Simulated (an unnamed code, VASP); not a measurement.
**AlNi: VASP beside the unnamed code**

Contents of INCAR:

```
PREC = Accurate
ENCUT = 520
EDIFF = 1E-6
ISMEAR = -1
SIGMA = 0.1
LREAL = F
LASPH = T
NELM = 100
ALGO = Normal
ISIF = 2
LWAVE = F
LCHARG = T
LDIPOL = T
IDIPOL = 3
DIPOL = 0.5 0.5 0.500
GGA = PE
LELF = T
LVHAR = T
LVACPOTAV = T
NBANDS = 36
```

File KPOINTS:

```
Automatic mesh
0
Gamma
  13 9 1
```

Contents of POSCAR:

```
AlNi
1.0
    2.8935740661      0.0000000000      0.0000000000
    0.0000000000      4.0921316880      0.0000000000
    0.0000000000      0.0000000000     22.1382000000
Ni Al
4 4
Direct
    0.7500000000      0.0000000000      0.3613663818
    0.7500000000      0.5000000000      0.4537887936
    0.7500000000      0.0000000000      0.5462112059
    0.7500000000      0.5000000000      0.6386336182
    0.2500000000      0.5000000000      0.3613663818
    0.2500000000      0.0000000000      0.4537887936
    0.2500000000      0.5000000000      0.5462112059
    0.2500000000      0.0000000000      0.6386336182
```

Input for the unnamed code:

```yaml
crystal:
  lattice:
    - [2.8935740661, 0.0, 0.0]
    - [0.0, 4.092131688, 0.0]
    - [0.0, 0.0, 22.1382]
  atoms:
    - { symbol: Ni, position: [0.75, 0.0, 0.3613663818] }
    - { symbol: Al, position: [0.25, 0.5, 0.3613663818] }
    - { symbol: Ni, position: [0.75, 0.5, 0.4537887936] }
    - { symbol: Al, position: [0.25, 0.0, 0.4537887936] }
    - { symbol: Ni, position: [0.75, 0.0, 0.5462112059] }
    - { symbol: Al, position: [0.25, 0.5, 0.5462112059] }
    - { symbol: Ni, position: [0.75, 0.5, 0.6386336182] }
    - { symbol: Al, position: [0.25, 0.0, 0.6386336182] }
kpoints:
  mp_grid: { grid: [13, 9, 1] }
scf:
  occupations: { method: fermi_dirac, width: 0.1 }
hamiltonian:
  xc: pbe
  pseudopotentials: { kind: paw }
output:
  forces: true
  stress: true
  eigenvalues: true
  populations: true
efield:
  axis: 3
  amplitude: 0
  dipole_correction: true
```

Alike in both runs: task single point; functional PBE; k mesh 13 × 9 × 1; occupations fermi-dirac, width 0.1 eV; no spin polarisation.

```csv
,VASP,unnamed code
version,VASP 6.6.1,unnamed code
potentials or method,"VASP PAW PBE potentials, release 64 (Ni, Al)","PAW with the unnamed code's default frozen-core files, scalar-relativistic"
plane-wave cutoff (eV),520,420
valence electrons in the cell,52,84
```

```tsv
	VASP	unnamed code	unnamed code less VASP
rms of the force components (eV/Å)	0.259	0.265	+0.0059
```

VASP's potentials hold 52 valence electrons a cell and the unnamed code's 84, so a difference there can come from the potentials and not from the codes.

Run times:

- unnamed code: 16 s of wall time on 4 threads of an Arm Neoverse V1, started by `dft run input.yaml --threads 4 --pin off --max-ram 12288MiB --backend cpu --events-out ev --progress --plain --runs-dir out`.

Each run was timed once on a host shared with other jobs, which can slow it. A run may also have computed things that aren't shown. The unnamed code was a development build.
